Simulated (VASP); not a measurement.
# PtSe2 (P-3m1) in VASP: single point with PBEsol

Aim: the single point of PtSe2 with PBEsol.

All numbers are computed with VASP 6.6.1; they aren't measurements. Logs are shortened: lines on timing, memory, paths and dates and some standing lists are left out, and cuts for length are marked.

## (1) The cell of the first run

Symmetry: P-3m1, No. 164, trigonal system. The conventional cell has a = 3.760 Å, b = 3.760 Å, c = 4.864 Å, α = 90.00°, β = 90.00°, γ = 120.00°. Pt (site symmetry -3m) has 6 Se at 2.51 Å within 3.3 Å. Within 3.4 Å of Se (site symmetry 3m) lie 3 Pt at 2.51 Å and 6 Se at 3.18 to 3.34 Å.

## (2) Single point, PBEsol

Contents of INCAR:

```
PREC     = Accurate       # precision mode
ENCUT    = 500            # plane-wave cutoff, eV
EDIFF    = 1E-6           # SCF threshold, eV
ISMEAR   = 0              # smearing method
SIGMA    = 0.1            # smearing width, eV
LREAL    = F              # projectors in reciprocal space
LASPH    = T              # aspherical terms in the spheres
NELM     = 120            # most SCF steps
ALGO     = Normal         # electronic algorithm
ISIF     = 2              # what is computed and relaxed
LWAVE    = F              # write WAVECAR
LCHARG   = F              # write CHGCAR
GGA      = PS             # functional
NBANDS   = 18             # bands
GGA_COMPAT= F
```

Contents of KPOINTS:

```
Automatic mesh
0
Gamma
  15 15 10
```

Contents of POSCAR:

```
PtSe2
1.0
    3.7602794068     -0.0000000029      0.0000000000
   -1.8801397008      3.2564974930      0.0000000000
    0.0000000000      0.0000000000      4.8639748684
Pt Se
1 2
Direct
    0.0000000000      0.0000000000      0.0000000000
    0.6666666667      0.3333333333      0.7393362661
    0.3333333333      0.6666666667      0.2606637339
```

Potentials or basis: VASP PAW PBE potentials, release 64 (Pt, Se).

Command:

```bash
$ cat potpaw_PBE.64/Pt/POTCAR potpaw_PBE.64/Se/POTCAR > POTCAR
$ mpirun -np 1 vasp_std > vasp.out
```

OUTCAR:

```text
PREC = Accurate
   ENCUT = 500
   EDIFF = 1E-6
   ISMEAR = 0
   LREAL = F
   LASPH = T
   NELM = 120
   ISIF = 2
   GGA = PS

 ion  position               nearest neighbor table
   1  0.000  0.000  0.000-   2 2.51   3 2.51   3 2.51   2 2.51   2 2.51   3 2.51
   2  0.667  0.333  0.739-   1 2.51   1 2.51   1 2.51
   3  0.333  0.667  0.261-   1 2.51   1 2.51   1 2.51

  LATTYP: Found a hexagonal cell.
 ALAT       =     3.7602794068
 C/A-ratio  =     1.2935142159

  Lattice vectors:

 A1 = (   3.7602794068,  -0.0000000029,   0.0000000000)
 A2 = (  -1.8801397008,   3.2564974930,   0.0000000000)
 A3 = (   0.0000000000,   0.0000000000,   4.8639748684)

Analysis of symmetry for initial positions (statically):
=====================================================================
 Subroutine PRICEL returns:
 Original cell was already a primitive cell.

 Routine SETGRP: Setting up the symmetry group for a
 hexagonal supercell.

 Subroutine GETGRP returns: Found 12 space group operations
 (whereof 12 operations were pure point group operations)
 out of a pool of 24 trial point group operations.

The static configuration has the point symmetry D_3d.

Analysis of symmetry for dynamics (positions and initial velocities):
=====================================================================
 Subroutine PRICEL returns:
 Original cell was already a primitive cell.

 Routine SETGRP: Setting up the symmetry group for a
 hexagonal supercell.

 Subroutine GETGRP returns: Found 12 space group operations
 (whereof 12 operations were pure point group operations)
 out of a pool of 24 trial point group operations.

The dynamic configuration has the point symmetry D_3d.

 Subroutine INISYM returns: Found 12 space group operations
 (whereof 12 operations are pure point group operations),
 and found     1 'primitive' translations

----------------------------------------------------------------------------------------

                                     Primitive cell

  volume of cell :      59.5610

  direct lattice vectors                    reciprocal lattice vectors
     3.760279407 -0.000000003  0.000000000     0.265937685  0.153539194  0.000000000
    -1.880139701  3.256497493  0.000000000     0.000000000  0.307078388  0.000000000
     0.000000000  0.000000000  4.863974868     0.000000000  0.000000000  0.205593168

[... 83 lines left out ...]
   ENCUT  =  500.0 eV  36.75 Ry    6.06 a.u.   6.86  6.86  8.87*2*pi/ulx,y,z
   NELM   =    120;   NELMIN=  2; NELMDL= -5     # of ELM steps
   EDIFF  = 0.1E-05   stopping-criterion for ELM
   LREAL  =      F    real-space projection
   EDIFFG = 0.1E-04   stopping-criterion for IOM
   NSW    =      0    number of steps for IOM
   IBRION =     -1    ionic relax: 0-MD 1-quasi-New 2-CG
   NFREE  =      0    steps in history (QN), initial steepest desc. (CG)
   ISIF   =      2    stress and relaxation
   ISYM   =      2    0-nonsym 1-usesym 2-fastsym
   POTIM  = 0.5000    time-step for ionic-motion
   TEBEG  =    0.0;   TEEND  =   0.0 temperature during run
   PSTRESS=    0.0 pullay stress
   NELECT =      22.0000    total number of electrons
   NUPDOWN=      -1.0000    fix difference up-down
   EMIN   =  10.00;   EMAX   =-10.00  energy-range for DOS
   EFERMI =   0.00;   METHOD = LEGACY
   ISMEAR =     0;   SIGMA  =   0.10  broadening in eV -4-tet -1-fermi 0-gaus
   EFERMI_NEDOS =   21; number of points for ismear=-14 and -15
   IALGO  =     38    algorithm
   IMIX   =      4    mixing-type and parameters
     AMIX     =   0.40;   BMIX     =  1.00
     AMIX_MAG =   1.60;   BMIX_MAG =  1.00
  volume/ion in A,a.u.               =      19.85       133.98
  Fermi-wavevector in a.u.,A,eV,Ry     =   1.174614  2.219698 18.772188  1.379717
  Thomas-Fermi vector in A             =   2.311008
   LORBIT       =      0    0 simple, 1 ext, 2 COOP (PROOUT), +10 PAW based schemes
   GGA     = PS    functional components
   LHFCALC =     F    Hartree Fock is set to
   AEXX    =    0.0000 exact exchange contribution
   IVDW    =     0    specifies the selected vdW correction
   LEPSILON=     F    determine dielectric tensor
   LRPA    =     F    only Hartree local field effects (RPA)
 non-spin polarized calculation
 Gauss-broadening in eV      SIGMA  =   0.10
  energy-cutoff  :      500.00
  volume of cell :       59.56
 maximum number of plane-waves:      1533
   NGX = 13   NGY = 13   NGZ = 17

 number of electron      21.9999997 magnetization

 Free energy of the ion-electron system (eV)
  ---------------------------------------------------
  ext. energy  EPLUGINS =         0.00000000
  ---------------------------------------------------
  free energy    TOTEN  =       -15.90740572 eV

  energy without entropy =      -15.90345723  energy(sigma->0) =      -15.90543148

 E-fermi :   6.5583     XC(G=0): -10.9588

 val. band max:        6.5443445630   @ k =  -0.0667   0.3333   0.3000
 cond. band min:       6.5600941177   @ k =   0.0000   0.0667   0.2000
 fundamental gap:      0.0157495547
 Fermi energy:         6.5583117289

 k-point     1 :       0.0000    0.0000    0.0000
  band No.  band energies     occupation
      1      -9.1534      2.00000
      2      -6.0774      2.00000
      3      -0.6167      2.00000
      4       0.2144      2.00000
      5       0.2144      2.00000
      6       2.7006      2.00000
[... 481 lines left out ...]
      5       1.0693      2.00000
      6       1.6677      2.00000
[... 10 lines left out ...]
     17      15.5659      0.00000
     18      16.7856      0.00000

 [... further k-points ...]

------------------------ aborting loop because EDIFF is reached ----------------------------------------

  FORCE on cell =-STRESS in cart. coord.  units (eV):
  Direction    XX          YY          ZZ          XY          YZ          ZX
  --------------------------------------------------------------------------------------
  -------------------------------------------------------------------------------------
  Total        0.0401887      0.0401887      0.0253380      0.0000000     -0.0000000      0.0000000
  in kB        1.0810661      1.0810661      0.6815866      0.0000000     -0.0000000      0.0000000
  external PRESSURE =       0.9479063 kB  Pullay stress =       0.0000000 kB

 VOLUME and BASIS-vectors are now :
 -----------------------------------------------------------------------------
  energy-cutoff  :      500.00
  volume of cell :       59.56
      direct lattice vectors                 reciprocal lattice vectors
     3.760279407 -0.000000003  0.000000000     0.265937685  0.153539194  0.000000000
    -1.880139701  3.256497493  0.000000000     0.000000000  0.307078388  0.000000000
     0.000000000  0.000000000  4.863974868     0.000000000  0.000000000  0.205593168

 POSITION                                       TOTAL-FORCE (eV/Angst)
 -----------------------------------------------------------------------------------
      0.00000      0.00000      0.00000        -0.000000      0.000000      0.000000
      1.88014      1.08550      3.59611         0.000000      0.000000     -0.015270
      0.00000      2.17100      1.26786         0.000000     -0.000000      0.015270
 -----------------------------------------------------------------------------------
    total drift:                                0.000000     -0.000000      0.000000

  FREE ENERGIE OF THE ION-ELECTRON SYSTEM (eV)
  ---------------------------------------------------
  free  energy   TOTEN  =       -15.9074057227 eV

  energy  without entropy=      -15.9034572281  energy(sigma->0) =      -15.90543148
```

stdout:

```text
POSCAR found type information on POSCAR PtSe
 POSCAR found :  2 types and       3 ions
 scaLAPACK will be used
 -----------------------------------------------------------------------------
|                                                                             |
|                                                                             |
|     You enforced a specific xc type in the INCAR file but a different       |
|     I HOPE YOU KNOW WHAT YOU ARE DOING!                                     |
|                                                                             |
 -----------------------------------------------------------------------------

 LDA part: xc-table for (Slater+PW92), standard interpolation
 POSCAR, INCAR and KPOINTS ok, starting setup
 FFT: planning ... GRIDC
 FFT: planning ... GRID_SOFT
 FFT: planning ... GRID
 WAVECAR not read
 entering main loop
```

Run time: 4.3 min. Hardware: 1 thread of Intel Xeon 8481C, shared host; peak memory 0.36 GiB.

Results:

| Property | Result |
| --- | --- |
| Free energy | -15.9074 eV |
| Pressure | 0.1 GPa |
| Largest force | 0.015 eV/Å |
| Band gap on the k mesh | zero (bands 11 and 12 overlap by 0.83 eV) |

Forces on the atoms (eV/Å):
```
Pt   0.000  0.000  0.000
Se   0.000  0.000 -0.015
Se   0.000  0.000  0.015
```

Caveat: the PAW data sets were made with another functional, which shifts forces and pressure a little; spin-orbit coupling is left out, which moves the levels of the heavy elements.
